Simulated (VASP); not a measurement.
The system is Li.

```
Li
1.0
    -1.75465    1.75465    1.75465
     1.75465   -1.75465    1.75465
     1.75465    1.75465   -1.75465
Li
1
Direct
  0.00000 0.00000 0.00000
```

* Program: VASP 6.6.1
* Task: relaxation of volume and atoms at fixed shape
* Functional: PBE
* Potentials or basis: VASP PAW PBE potentials, release 64 (Li_sv)
* Cutoff: 600 eV
* k mesh: 9 × 9 × 9
* Occupations: methfessel-paxton, width 0.1 eV
* Spin: no spin polarisation

At the start: pressure -0.9 GPa; volume 21.61 Å³/atom.

Problem. How do energy, volume and symmetry change on relaxing?

Solution. Over 3 steps the energy falls by 4.6 meV/atom and the volume is 20.25 Å³/atom (-6.3 %); space group Im-3m (No. 229, to 0.1 Å) before and after.

The path:
```
step  energy change (eV)  largest force (eV/Å)  pressure (GPa)  volume (Å³)
   1              0.0000                0.0000           -0.91        21.61
   2             -0.0019                0.0000           -0.71        21.23
   3             -0.0046                0.0000           -0.15        20.25
```

Final structure:
```
CELL_PARAMETERS angstrom
-1.71701 1.71701 1.71701
1.71701 -1.71701 1.71701
1.71701 1.71701 -1.71701
ATOMIC_POSITIONS crystal
Li 0.00000 0.00000 0.00000
```

Caveat: the cutoff is under 1.25 times the usual one of these potentials, so pressure, stress and relaxed cells hold a basis-set (Pulay) error.

The PBE cell relaxation behind this took 3.8 s of wall time on one MPI rank of Intel Xeon 8481C. Launch command: `mpirun -np 1 vasp_std > vasp.out`. The host was shared, so the time is rough.
